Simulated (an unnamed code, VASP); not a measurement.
**One calculation of PtS2, two programs**

```
S Pt
1.0
     3.49241    0.00000    0.00000
    -1.74620    3.02451    0.00000
     0.00000    0.00000   24.10000
S Pt
2 1
Direct
  0.33333 0.66667 0.58703
  0.00000 0.00000 0.68896
  0.66667 0.33333 0.63802
```

Alike in both runs: task single point; functional LDA; k mesh 12 × 12 × 1; occupations gaussian, width 0.04 eV; no spin polarisation.

|  | VASP | unnamed code |
| --- | --- | --- |
| version | VASP 6.6.1 | unnamed code |
| potentials or method | VASP PAW LDA potentials, release 64 (S, Pt), cutoff 400 eV | scalar-relativistic, plane waves, PAW |
| valence electrons in the cell | 22 | 30 |

The unnamed code gave:

- gap on the k mesh at the Fermi level (eV): 1.80
- least direct gap on the mesh (eV): 1.97
- rms of the force components (eV/Å): 0.023

Task: Which values does VASP return?

Result: gap on the k mesh at the Fermi level (eV): 1.81; least direct gap on the mesh (eV): 1.98; rms of the force components (eV/Å): 0.023.

The unnamed code warns that its potentials were made for another functional, while VASP's fit it. LDA's correlation is that of Perdew and Zunger in VASP and of Perdew and Wang (1992) in the unnamed code. VASP's potentials hold 22 valence electrons a cell and the unnamed code's 30, so a difference there can come from the potentials and not from the codes. The unnamed code's warnings: xc potential rough in thin density.

Neither program's run includes spin-orbit coupling.

Run times:

|  | VASP | unnamed code |
| --- | --- | --- |
| wall time | not given | 8.6 s |
| run on | 1 core | 2 threads |
| processor | Intel Xeon Platinum 8259CL (Skylake/Cascade Lake) | Arm Neoverse V1 |
| launch command | `mpirun -np 1 vasp_std > vasp.out` | `dft run input.yaml --threads 2 --pin off --max-ram 5120MiB --backend cpu --events-out ev --progress --plain --runs-dir out` |

Each run was timed once on a host shared with other jobs, which can slow it. A time includes anything else that the run computed. The unnamed code was a development build. These times show the scale of the cost.
